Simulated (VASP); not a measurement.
# In3Cu (Pm-3m) in VASP: a series of runs

In3Cu is run at these levels: LDA; tasks: single point.

All numbers are computed with VASP 6.6.1; they aren't measurements. Logs are shortened: lines on timing, memory, paths and dates and some standing lists are left out, and cuts for length are marked.

**1. The cell of the first run**

The structure is cubic, space group Pm-3m (No. 221). The conventional cell has a = 4.483 Å, b = 4.483 Å, c = 4.483 Å, α = 90.00°, β = 90.00°, γ = 90.00°. Within 4.2 Å of In (site symmetry 4/mmm) lie 8 In at 3.17 Å and 4 Cu at 3.17 Å. Cu (site symmetry m-3m) has 12 In at 3.17 Å within 4.2 Å.

**2. Single point, LDA**

File INCAR:

```
SYSTEM = In3Cu
  PREC = Accurate
  ENCUT = 600
  EDIFF = 1E-6
  ISMEAR = 1
  SIGMA = 0.5
  LREAL = .False.
  LASPH = .True.
  NELM = 120
  ALGO = Normal
  ISIF = 2
  LWAVE = .False.
  LCHARG = .True.
  LELF = .True.
  LVHAR = .True.
  NBANDS = 33
  GGA_COMPAT = .False.
```

File KPOINTS:

```
regular mesh
0
Gamma
  7 7 7
  0 0 0
```

File POSCAR:

```
In3Cu
1.0
    4.4827670000      0.0000000000      0.0000000000
    0.0000000000      4.4827670000      0.0000000000
    0.0000000000      0.0000000000      4.4827670000
In Cu
3 1
Direct
    0.0000000000      0.5000000000      0.5000000000
    0.5000000000      0.0000000000      0.5000000000
    0.5000000000      0.5000000000      0.0000000000
    0.0000000000      0.0000000000      0.0000000000
```

Potentials or basis: VASP PAW LDA potentials, release 64 (In_d, Cu).

Launch:

```sh
$ cat potpaw_LDA.64/In_d/POTCAR potpaw_LDA.64/Cu/POTCAR > POTCAR
$ mpirun -np 1 vasp_std > vasp.out
```

OUTCAR:

```text
SYSTEM = In3Cu
   PREC = Accurate
   ENCUT = 600
   EDIFF = 1E-6
   ISMEAR = 1
   LREAL = .False.
   LASPH = .True.
   NELM = 120
   ISIF = 2

 ion  position               nearest neighbor table
   1  0.000  0.500  0.500-   2 3.17   3 3.17   4 3.17   3 3.17   4 3.17   2 3.17   4 3.17   4 3.17
                             2 3.17   3 3.17   3 3.17   2 3.17
   2  0.500  0.000  0.500-   1 3.17   3 3.17   4 3.17   3 3.17   4 3.17   1 3.17   3 3.17   3 3.17
                             1 3.17   4 3.17   4 3.17   1 3.17
   3  0.500  0.500  0.000-   1 3.17   2 3.17   4 3.17   1 3.17   2 3.17   2 3.17   4 3.17   2 3.17
                             1 3.17   4 3.17   1 3.17   4 3.17
   4  0.000  0.000  0.000-   1 3.17   2 3.17   3 3.17   1 3.17   2 3.17   1 3.17   3 3.17   1 3.17
                             2 3.17   3 3.17   2 3.17   3 3.17

  LATTYP: Found a simple cubic cell.
 ALAT       =     4.4827670000

  Lattice vectors:

 A1 = (   4.4827670000,   0.0000000000,   0.0000000000)
 A2 = (   0.0000000000,   4.4827670000,   0.0000000000)
 A3 = (   0.0000000000,   0.0000000000,   4.4827670000)

Analysis of symmetry for initial positions (statically):
=====================================================================
 Subroutine PRICEL returns:
 Original cell was already a primitive cell.

 Routine SETGRP: Setting up the symmetry group for a
 simple cubic supercell.

 Subroutine GETGRP returns: Found 48 space group operations
 (whereof 48 operations were pure point group operations)
 out of a pool of 48 trial point group operations.

The static configuration has the point symmetry O_h .

Analysis of symmetry for dynamics (positions and initial velocities):
=====================================================================
 Subroutine PRICEL returns:
 Original cell was already a primitive cell.

 Routine SETGRP: Setting up the symmetry group for a
 simple cubic supercell.

 Subroutine GETGRP returns: Found 48 space group operations
 (whereof 48 operations were pure point group operations)
 out of a pool of 48 trial point group operations.

The dynamic configuration has the point symmetry O_h .

 Subroutine INISYM returns: Found 48 space group operations
 (whereof 48 operations are pure point group operations),
 and found     1 'primitive' translations

----------------------------------------------------------------------------------------

                                     Primitive cell

  volume of cell :      90.0821
[... 88 lines left out ...]
   EDIFF  = 0.1E-05   stopping-criterion for ELM
   LREAL  =      F    real-space projection
   EDIFFG = 0.1E-04   stopping-criterion for IOM
   NSW    =      0    number of steps for IOM
   IBRION =     -1    ionic relax: 0-MD 1-quasi-New 2-CG
   NFREE  =      0    steps in history (QN), initial steepest desc. (CG)
   ISIF   =      2    stress and relaxation
   ISYM   =      2    0-nonsym 1-usesym 2-fastsym
   POTIM  = 0.5000    time-step for ionic-motion
   TEBEG  =    0.0;   TEEND  =   0.0 temperature during run
   PSTRESS=    0.0 pullay stress
   NELECT =      50.0000    total number of electrons
   NUPDOWN=      -1.0000    fix difference up-down
   EMIN   =  10.00;   EMAX   =-10.00  energy-range for DOS
   EFERMI =   0.00;   METHOD = LEGACY
   ISMEAR =     1;   SIGMA  =   0.50  broadening in eV -4-tet -1-fermi 0-gaus
   EFERMI_NEDOS =   21; number of points for ismear=-14 and -15
   IALGO  =     38    algorithm
   IMIX   =      4    mixing-type and parameters
     AMIX     =   0.40;   BMIX     =  1.00
     AMIX_MAG =   1.60;   BMIX_MAG =  1.00
  volume/ion in A,a.u.               =      22.52       151.98
  Fermi-wavevector in a.u.,A,eV,Ry     =   1.345402  2.542441 24.627987  1.810106
  Thomas-Fermi vector in A             =   2.473318
   LORBIT       =      0    0 simple, 1 ext, 2 COOP (PROOUT), +10 PAW based schemes
   GGA     = CA    functional components
   LHFCALC =     F    Hartree Fock is set to
   AEXX    =    0.0000 exact exchange contribution
   IVDW    =     0    specifies the selected vdW correction
   LEPSILON=     F    determine dielectric tensor
   LRPA    =     F    only Hartree local field effects (RPA)
 non-spin polarized calculation
 Methfessel and Paxton  Order N= 1 SIGMA  =   0.50
  energy-cutoff  :      600.00
  volume of cell :       90.08
 maximum number of plane-waves:      3031
 NGX is ok and might be reduce to    36

 number of electron      50.0000053 magnetization

 Free energy of the ion-electron system (eV)
  ---------------------------------------------------
  ext. energy  EPLUGINS =         0.00000000
  ---------------------------------------------------
  free energy    TOTEN  =       -13.47638060 eV

  energy without entropy =      -13.48623233  energy(sigma->0) =      -13.47966451

 E-fermi :   7.1942     XC(G=0): -10.9135

 val. band max:        7.1756657346   @ k =   0.4286   0.1429   0.1429
 cond. band min:       7.2372433956   @ k =   0.2857   0.2857   0.0000
 fundamental gap:      0.0615776610
 Fermi energy:         7.1942173586

 k-point     1 :       0.0000    0.0000    0.0000
  band No.  band energies     occupation
      1      -7.6008      2.00000
      2      -7.5886      2.00000
      3      -7.5886      2.00000
      4      -7.5886      2.00000
      5      -7.3598      2.00000
      6      -7.3598      2.00000
[... 709 lines left out ...]
     32      17.0250     -0.00000
     33      17.1189     -0.00000

------------------------ aborting loop because EDIFF is reached ----------------------------------------

  FORCE on cell =-STRESS in cart. coord.  units (eV):
  Direction    XX          YY          ZZ          XY          YZ          ZX
  --------------------------------------------------------------------------------------
  -------------------------------------------------------------------------------------
  Total       -2.7044525     -2.7044525     -2.7044525     -0.0000000     -0.0000000     -0.0000000
  in kB      -48.1007049    -48.1007049    -48.1007049     -0.0000000     -0.0000000     -0.0000000
  external PRESSURE =     -48.1007049 kB  Pullay stress =       0.0000000 kB

 VOLUME and BASIS-vectors are now :
 -----------------------------------------------------------------------------
  energy-cutoff  :      600.00
  volume of cell :       90.08
      direct lattice vectors                 reciprocal lattice vectors
     4.482767000  0.000000000  0.000000000     0.223076506  0.000000000  0.000000000
     0.000000000  4.482767000  0.000000000     0.000000000  0.223076506  0.000000000
     0.000000000  0.000000000  4.482767000     0.000000000  0.000000000  0.223076506

 POSITION                                       TOTAL-FORCE (eV/Angst)
 -----------------------------------------------------------------------------------
      0.00000      2.24138      2.24138         0.000000      0.000000      0.000000
      2.24138      0.00000      2.24138         0.000000      0.000000      0.000000
      2.24138      2.24138      0.00000         0.000000      0.000000      0.000000
      0.00000      0.00000      0.00000         0.000000      0.000000      0.000000
 -----------------------------------------------------------------------------------
    total drift:                                0.000000      0.000000      0.000000

  FREE ENERGIE OF THE ION-ELECTRON SYSTEM (eV)
  ---------------------------------------------------
  free  energy   TOTEN  =       -13.4763805958 eV

  energy  without entropy=      -13.4862323326  energy(sigma->0) =      -13.47966451
```

stdout:

```text
POSCAR found type information on POSCAR InCu
 POSCAR found :  2 types and       4 ions
 scaLAPACK will be used
 LDA part: xc-table for (Slater(with rela. corr.)+CA(PZ))
 , standard interpolation
 POSCAR, INCAR and KPOINTS ok, starting setup
 FFT: planning ... GRIDC
 FFT: planning ... GRID_SOFT
 FFT: planning ... GRID
 WAVECAR not read
 entering main loop
```

Run time: 2.4 min. Hardware: 1 thread of Intel Xeon 8481C, shared host; peak memory 0.21 GiB.

What came out:

```
Free energy            : -13.4764 eV
Pressure               : -4.8 GPa
Band gap on the k mesh : zero (bands 25 and 26 overlap by 3.44 eV)
```

Caveat: the cell stands under tension; spin-orbit coupling is left out, which moves the levels of the heavy elements.

**3. Single point, LDA**

File INCAR:

```
  ALGO = Normal
  EDIFF = 1E-6
  ENCUT = 600
  GGA_COMPAT = F
  ISIF = 2
  ISMEAR = 1
  LASPH = T
  LCHARG = F
  LREAL = F
  LWAVE = F
  NBANDS = 33
  NELM = 120
  PREC = Accurate
  SIGMA = 0.3
```

File KPOINTS:

```
k-points
0
Gamma
  7 7 7
```

POSCAR is that of step 2.

Potentials or basis: VASP PAW LDA potentials, release 64 (In_d, Cu).

Launch:

```sh
$ cat potpaw_LDA.64/In_d/POTCAR potpaw_LDA.64/Cu/POTCAR > POTCAR
$ mpirun -np 1 vasp_std > vasp.out
```

OUTCAR:

```text
EDIFF = 1E-6
   ENCUT = 600
   ISIF = 2
   ISMEAR = 1
   LASPH = T
   LREAL = F
   NELM = 120
   PREC = Accurate

 ion  position               nearest neighbor table
   1  0.000  0.500  0.500-   2 3.17   3 3.17   4 3.17   3 3.17   4 3.17   2 3.17   4 3.17   4 3.17
                             2 3.17   3 3.17   3 3.17   2 3.17
   2  0.500  0.000  0.500-   1 3.17   3 3.17   4 3.17   3 3.17   4 3.17   1 3.17   3 3.17   3 3.17
                             1 3.17   4 3.17   4 3.17   1 3.17
   3  0.500  0.500  0.000-   1 3.17   2 3.17   4 3.17   1 3.17   2 3.17   2 3.17   4 3.17   2 3.17
                             1 3.17   4 3.17   1 3.17   4 3.17
   4  0.000  0.000  0.000-   1 3.17   2 3.17   3 3.17   1 3.17   2 3.17   1 3.17   3 3.17   1 3.17
                             2 3.17   3 3.17   2 3.17   3 3.17

  LATTYP: Found a simple cubic cell.
 ALAT       =     4.4827670000

  Lattice vectors:

 A1 = (   4.4827670000,   0.0000000000,   0.0000000000)
 A2 = (   0.0000000000,   4.4827670000,   0.0000000000)
 A3 = (   0.0000000000,   0.0000000000,   4.4827670000)

Analysis of symmetry for initial positions (statically):
=====================================================================
 Subroutine PRICEL returns:
 Original cell was already a primitive cell.

 Routine SETGRP: Setting up the symmetry group for a
 simple cubic supercell.

 Subroutine GETGRP returns: Found 48 space group operations
 (whereof 48 operations were pure point group operations)
 out of a pool of 48 trial point group operations.

The static configuration has the point symmetry O_h .

Analysis of symmetry for dynamics (positions and initial velocities):
=====================================================================
 Subroutine PRICEL returns:
 Original cell was already a primitive cell.

 Routine SETGRP: Setting up the symmetry group for a
 simple cubic supercell.

 Subroutine GETGRP returns: Found 48 space group operations
 (whereof 48 operations were pure point group operations)
 out of a pool of 48 trial point group operations.

The dynamic configuration has the point symmetry O_h .

 Subroutine INISYM returns: Found 48 space group operations
 (whereof 48 operations are pure point group operations),
 and found     1 'primitive' translations

----------------------------------------------------------------------------------------

                                     Primitive cell

  volume of cell :      90.0821

  direct lattice vectors                    reciprocal lattice vectors
     4.482767000  0.000000000  0.000000000     0.223076506  0.000000000  0.000000000
     0.000000000  4.482767000  0.000000000     0.000000000  0.223076506  0.000000000
     0.000000000  0.000000000  4.482767000     0.000000000  0.000000000  0.223076506

  length of vectors
     4.482767000  4.482767000  4.482767000     0.223076506  0.223076506  0.223076506

  position of ions in fractional coordinates (direct lattice)
     0.000000000  0.500000000  0.500000000
     0.500000000  0.000000000  0.500000000
     0.500000000  0.500000000  0.000000000
     0.000000000  0.000000000  0.000000000

  ion indices of the primitive-cell ions
   primitive index   ion index
[... 26 lines left out ...]
 Subroutine IBZKPT returns following result:
 ===========================================

 Found     20 irreducible k-points:

 Following reciprocal coordinates:
            Coordinates               Weight
  0.000000  0.000000  0.000000      1.000000
  0.142857  0.000000  0.000000      6.000000
  0.285714  0.000000  0.000000      6.000000
  0.428571  0.000000  0.000000      6.000000
  0.142857  0.142857  0.000000     12.000000
  0.285714  0.142857  0.000000     24.000000
[... 12 lines left out ...]
  0.428571  0.428571  0.285714     24.000000
  0.428571  0.428571  0.428571      8.000000
   k-points           NKPTS =     20   k-points in BZ     NKDIM =     20   number of bands    NBANDS=     33
   number of dos      NEDOS =    301   number of ions     NIONS =      4
   total plane-waves  NPLWV =  46656
   dimension x,y,z NGX =    36 NGY =   36 NGZ =   36
   dimension x,y,z NGXF=    72 NGYF=   72 NGZF=   72
   ions per type =               3   1
   NGX,Y,Z   is equivalent  to a cutoff of  13.35, 13.35, 13.35 a.u.
   NGXF,Y,Z  is equivalent  to a cutoff of  26.70, 26.70, 26.70 a.u.
 SYSTEM =  unknown system
   PREC   = accura    normal or accurate (medium, high low for compatibility)
   ISTART =      0    job   : 0-new  1-cont  2-samecut
   ICHARG =      2    charge: 1-file 2-atom 10-const
   ISPIN  =      1    spin polarized calculation?
   LNONCOLLINEAR =      F non collinear calculations
   LSORBIT =      F    spin-orbit coupling
   LASPH  =      T    aspherical Exc in radial PAW
   ENCUT  =  600.0 eV  44.10 Ry    6.64 a.u.   8.95  8.95  8.95*2*pi/ulx,y,z
   NELM   =    120;   NELMIN=  2; NELMDL= -5     # of ELM steps
   EDIFF  = 0.1E-05   stopping-criterion for ELM
   LREAL  =      F    real-space projection
   EDIFFG = 0.1E-04   stopping-criterion for IOM
   NSW    =      0    number of steps for IOM
   IBRION =     -1    ionic relax: 0-MD 1-quasi-New 2-CG
   NFREE  =      0    steps in history (QN), initial steepest desc. (CG)
   ISIF   =      2    stress and relaxation
   ISYM   =      2    0-nonsym 1-usesym 2-fastsym
   POTIM  = 0.5000    time-step for ionic-motion
   TEBEG  =    0.0;   TEEND  =   0.0 temperature during run
   PSTRESS=    0.0 pullay stress
   NELECT =      50.0000    total number of electrons
   NUPDOWN=      -1.0000    fix difference up-down
   EMIN   =  10.00;   EMAX   =-10.00  energy-range for DOS
   EFERMI =   0.00;   METHOD = LEGACY
   ISMEAR =     1;   SIGMA  =   0.30  broadening in eV -4-tet -1-fermi 0-gaus
   EFERMI_NEDOS =   21; number of points for ismear=-14 and -15
   IALGO  =     38    algorithm
   IMIX   =      4    mixing-type and parameters
     AMIX     =   0.40;   BMIX     =  1.00
     AMIX_MAG =   1.60;   BMIX_MAG =  1.00
  volume/ion in A,a.u.               =      22.52       151.98
  Fermi-wavevector in a.u.,A,eV,Ry     =   1.345402  2.542441 24.627987  1.810106
  Thomas-Fermi vector in A             =   2.473318
   LORBIT       =      0    0 simple, 1 ext, 2 COOP (PROOUT), +10 PAW based schemes
   GGA     = CA    functional components
   LHFCALC =     F    Hartree Fock is set to
   AEXX    =    0.0000 exact exchange contribution
   IVDW    =     0    specifies the selected vdW correction
   LEPSILON=     F    determine dielectric tensor
   LRPA    =     F    only Hartree local field effects (RPA)
 non-spin polarized calculation
 Methfessel and Paxton  Order N= 1 SIGMA  =   0.30
  energy-cutoff  :      600.00
  volume of cell :       90.08
 maximum number of plane-waves:      3031
 NGX is ok and might be reduce to    36

 number of electron      50.0000053 magnetization

 Free energy of the ion-electron system (eV)
  ---------------------------------------------------
  ext. energy  EPLUGINS =         0.00000000
  ---------------------------------------------------
  free energy    TOTEN  =       -13.47936612 eV

  energy without entropy =      -13.48218331  energy(sigma->0) =      -13.48030518

 E-fermi :   7.1796     XC(G=0): -10.9131

 val. band max:        7.1755344096   @ k =   0.4286   0.1429   0.1429
 cond. band min:       7.2373566706   @ k =   0.2857   0.2857   0.0000
 fundamental gap:      0.0618222610
 Fermi energy:         7.1795640466

 k-point     1 :       0.0000    0.0000    0.0000
  band No.  band energies     occupation
      1      -7.5972      2.00000
      2      -7.5853      2.00000
      3      -7.5853      2.00000
      4      -7.5853      2.00000
      5      -7.3564      2.00000
      6      -7.3564      2.00000
[... 709 lines left out ...]
     32      17.0258      0.00000
     33      17.1213      0.00000

------------------------ aborting loop because EDIFF is reached ----------------------------------------

  FORCE on cell =-STRESS in cart. coord.  units (eV):
  Direction    XX          YY          ZZ          XY          YZ          ZX
  --------------------------------------------------------------------------------------
  -------------------------------------------------------------------------------------
  Total       -2.6112140     -2.6112140     -2.6112140     -0.0000000      0.0000000     -0.0000000
  in kB      -46.4423884    -46.4423884    -46.4423884     -0.0000000      0.0000000     -0.0000000
  external PRESSURE =     -46.4423884 kB  Pullay stress =       0.0000000 kB

 VOLUME and BASIS-vectors are now :
 -----------------------------------------------------------------------------
  energy-cutoff  :      600.00
  volume of cell :       90.08
      direct lattice vectors                 reciprocal lattice vectors
     4.482767000  0.000000000  0.000000000     0.223076506  0.000000000  0.000000000
     0.000000000  4.482767000  0.000000000     0.000000000  0.223076506  0.000000000
     0.000000000  0.000000000  4.482767000     0.000000000  0.000000000  0.223076506

 POSITION                                       TOTAL-FORCE (eV/Angst)
 -----------------------------------------------------------------------------------
      0.00000      2.24138      2.24138         0.000000      0.000000      0.000000
      2.24138      0.00000      2.24138         0.000000      0.000000      0.000000
      2.24138      2.24138      0.00000         0.000000      0.000000      0.000000
      0.00000      0.00000      0.00000         0.000000      0.000000      0.000000
 -----------------------------------------------------------------------------------
    total drift:                                0.000000      0.000000      0.000000

  FREE ENERGIE OF THE ION-ELECTRON SYSTEM (eV)
  ---------------------------------------------------
  free  energy   TOTEN  =       -13.4793661153 eV

  energy  without entropy=      -13.4821833142  energy(sigma->0) =      -13.48030518
```

stdout:

```text
POSCAR found type information on POSCAR InCu
 POSCAR found :  2 types and       4 ions
 scaLAPACK will be used
 LDA part: xc-table for (Slater(with rela. corr.)+CA(PZ))
 , standard interpolation
 POSCAR, INCAR and KPOINTS ok, starting setup
 FFT: planning ... GRIDC
 FFT: planning ... GRID_SOFT
 FFT: planning ... GRID
 WAVECAR not read
 entering main loop
```

It took 2.4 min on 1 thread of Intel Xeon 8481C, shared host; peak memory 0.21 GiB.

What came out:

* Free energy: -13.4794 eV
* Pressure: -4.6 GPa
* Band gap on the k mesh: zero (bands 25 and 26 overlap by 3.44 eV)

Caveat: the cell stands under tension; spin-orbit coupling is left out, which moves the levels of the heavy elements.

The gap in the log of VASP goes by the Fermi energy; the results here count the filled bands.